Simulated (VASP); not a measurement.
Wanted: the native input for a VASP 6.6.1 run.

```
Task                   : single point
Functional             : r2SCAN
Potentials or basis    : VASP PAW PBE potentials, release 64 (Zr_sv, Mn_pv)
Cutoff                 : 520 eV
k mesh                 : 10 × 10 × 10
Occupations            : gaussian, width 0.1 eV
Spin                   : no spin polarisation
Dipole correction      : no
Further INCAR settings : ALGO = Normal; EDIFF = 1e-07; NBANDS = 32
```

Zr3Mn:

```
Zr Mn
1.0
     4.37322    0.00000    0.00000
     0.00000    4.37322    0.00000
     0.00000    0.00000    4.37322
Zr Mn
3 1
Cartesian
  0.0000 2.1866 2.1866
  2.1866 0.0000 2.1866
  2.1866 2.1866 0.0000
  0.0000 0.0000 0.0000
```

These files were run (other wordings do the same):

POSCAR

```
Zr3Mn
1.0
    4.3732200000      0.0000000000      0.0000000000
    0.0000000000      4.3732200000      0.0000000000
    0.0000000000      0.0000000000      4.3732200000
Zr Mn
3 1
Direct
    0.0000000000      0.5000000000      0.5000000000
    0.5000000000      0.0000000000      0.5000000000
    0.5000000000      0.5000000000      0.0000000000
    0.0000000000      0.0000000000      0.0000000000
```

INCAR.step1

```
SYSTEM = Zr3Mn
ALGO = Normal ; EDIFF = 1E-4
ENCUT = 520 ; GGA = PE
ISMEAR = 0 ; LASPH = .TRUE.
LCHARG = .FALSE. ; LREAL = .FALSE.
LWAVE = .TRUE. ; NBANDS = 32
NELM = 100 ; PREC = Accurate
SIGMA = 0.1
```

INCAR.step2

```
SYSTEM = Zr3Mn
ALGO = Normal ; EDIFF = 1E-7
ENCUT = 520 ; ISIF = 2
ISMEAR = 0 ; ISTART = 1
LASPH = .TRUE. ; LCHARG = .FALSE.
LMIXTAU = .TRUE. ; LREAL = .FALSE.
LWAVE = .FALSE. ; METAGGA = R2SCAN
NBANDS = 32 ; NELM = 100
PREC = Accurate ; SIGMA = 0.1
```

KPOINTS

```
k-points
0
G
  10 10 10
  0 0 0
```

Potentials or basis: VASP PAW PBE potentials, release 64 (Zr_sv, Mn_pv).

Run with:

```sh
$ cat potpaw_PBE.64/Zr_sv/POTCAR potpaw_PBE.64/Mn_pv/POTCAR > POTCAR
$ cp INCAR.step1 INCAR
$ mpirun -np 1 vasp_std > vasp.out
$ cp INCAR.step2 INCAR
$ mpirun -np 1 vasp_std > vasp.out
```

Results of the run:

The pressure is -6.3 GPa and the band gap on the k mesh is zero (an odd number of electrons rules out a gap without spin polarisation).

Caveat: the cell stands under tension; the PAW data sets were made with another functional, which shifts forces and pressure a little; the run has no spin polarisation.

It took 5.2 min on 1 thread of Intel(R) Xeon(R) 6975P-C (Granite Rapids), with other jobs on the host, peak memory 0.3 GiB.
